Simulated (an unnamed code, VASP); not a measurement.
Ti in VASP and in the unnamed code

Contents of POSCAR:

```
Ti
1.0
    2.9350879604      0.0000000000      0.0000000000
   -1.4675439802      2.5418607360      0.0000000000
    0.0000000000      0.0000000000      4.8007632232
Ti
2
Direct
    0.3333333333      0.6666666667      0.2500000000
    0.6666666667      0.3333333333      0.7500000000
```

File INCAR.step1:

```
SYSTEM = Ti
PREC     = Accurate       ! precision mode
ENCUT    = 520            ! plane-wave cutoff, eV
ISMEAR   = 1              ! smearing method
SIGMA    = 0.05           ! smearing width, eV
LREAL    = .FALSE.        ! projectors in reciprocal space
LASPH    = .TRUE.         ! aspherical terms in the spheres
NELM     = 60             ! most SCF steps
NBANDS   = 19             ! bands
GGA      = PE             ! functional
ALGO     = Normal         ! electronic algorithm
EDIFF    = 1E-4           ! SCF threshold, eV
LWAVE    = .TRUE.         ! write WAVECAR
LCHARG   = .FALSE.        ! write CHGCAR
```

The input INCAR.step2:

```
SYSTEM = Ti
PREC     = Accurate       ! precision mode
ENCUT    = 520            ! plane-wave cutoff, eV
EDIFF    = 1E-6           ! SCF threshold, eV
ISMEAR   = 1              ! smearing method
SIGMA    = 0.05           ! smearing width, eV
LREAL    = .FALSE.        ! projectors in reciprocal space
LASPH    = .TRUE.         ! aspherical terms in the spheres
NELM     = 60             ! most SCF steps
ALGO     = Normal         ! electronic algorithm
ISIF     = 2              ! what is computed and relaxed
LWAVE    = .FALSE.        ! write WAVECAR
LCHARG   = .TRUE.         ! write CHGCAR
METAGGA  = R2SCAN         ! meta-GGA
LMIXTAU  = .TRUE.       
LELF     = .TRUE.         ! ELF
LVHAR    = .TRUE.       
NBANDS   = 19             ! bands
ISTART   = 1
```

The input KPOINTS:

```
Automatic mesh
0
G
  18 18 10
  0 0 0
```

Input for the unnamed code:

```yaml
crystal:
  lattice:
    - [2.9350879604, 0.0, 0.0]
    - [-1.4675439802, 2.541860736, 0.0]
    - [0.0, 0.0, 4.8007632232]
  atoms:
    - { symbol: Ti, position: [0.3333333333, 0.6666666667, 0.25] }
    - { symbol: Ti, position: [0.6666666667, 0.3333333333, 0.75] }
basis:
  ecutwfc: 520.0
kpoints:
  mp_grid: { grid: [18, 18, 10] }
hamiltonian:
  xc: r2scan
scf:
  occupations: { method: cold, width: 0.05 }
output:
  forces: true
  stress: true
  eigenvalues: true
```

Change from the starting cell: normal strain along x +0.0000, normal strain along z +0.0350.

Alike in both runs: task single point; functional r2SCAN; k mesh 18 × 18 × 10; no spin polarisation.

|  | VASP | unnamed code |
| --- | --- | --- |
| version | VASP 6.6.1 | unnamed code |
| potentials or method | VASP PAW PBE potentials, release 64 (Ti_sv) | scalar-relativistic, plane waves, PAW |
| plane-wave cutoff (eV) | 520 | 520 |
| occupations | methfessel-paxton of order 1, width 0.05 eV | cold, width 0.05 eV |
| valence electrons in the cell | 24 | 24 |

```csv
,VASP,unnamed code,unnamed code less VASP
gap on the k mesh at the Fermi level (eV),none,none,-
pressure (GPa),-3.4,-3.8,-0.34
"traceless stress, the component that is largest in VASP (GPa)",-2.76,-2.78,-0.013
```

VASP's potentials were made for PBE, not for r2SCAN. A gap of «none» marks a metal or a gap that the smearing closes.

Cost of the runs:

- unnamed code: 12 s of wall time on 1 thread of an Arm Neoverse V2, started by `dft run input.yaml --threads 1 --pin off --max-ram 2048MiB --backend cpu --events-out ev --progress --plain --runs-dir out`.

Each time is that of a single run on a shared host, so it is rough. A time includes anything else that the run computed. The unnamed code was a development build. These times show the scale of the cost.
